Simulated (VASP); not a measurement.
Crystal: CrN.

```
CELL_PARAMETERS angstrom
2.60648 0.00000 0.00000
0.00000 2.60648 0.00000
0.00000 0.00000 2.60648
ATOMIC_POSITIONS crystal
Cr 0.00000 0.00000 0.00000
N 0.50000 0.50000 0.50000
```

Base run:

| Quantity | Value |
| --- | --- |
| Program | VASP 6.6.1 |
| Functional | PBE |
| Potentials or basis | VASP PAW PBE potentials, release 64 (Cr_pv, N) |
| Cutoff | 600 eV |
| k mesh | 9 × 9 × 9 |
| Occupations | fermi-dirac, width 0.05 eV |
| Spin | collinear spin, ferromagnetic start |
| Starting moments | [1.5, 0.0] μB |
| Fixed moment | 1.5 μB |

Its results: pressure -22.3 GPa; site moments Cr +1.69; N -0.21 μB.

Question: The run is repeated on the same cell with these changes: fixed moment from 1.5 μB to 3 μB; moments at the start from [1.5, 0.0] to [3.0, 0.0]. What comes out?

Answer: Pressure 9.6 GPa; site moments Cr +3.09; N -0.19 μB.

Caveats: the total moment is fixed, so each spin has its own Fermi level and the state may be an excited one; a cell with one magnetic atom can't hold antiferromagnetic order, which such compounds often take; the cell stands under tension (at least some runs); the cell stands under pressure (at least some runs).

Run times: of two timed runs behind this (PBE single point; inputs of 2 atoms), the shorter took 30 s of wall time and the longer 32 s, on one MPI rank of Intel Xeon 8481C. Launch command: `mpirun -np 1 vasp_std > vasp.out`. The hosts were shared, so the times are rough.
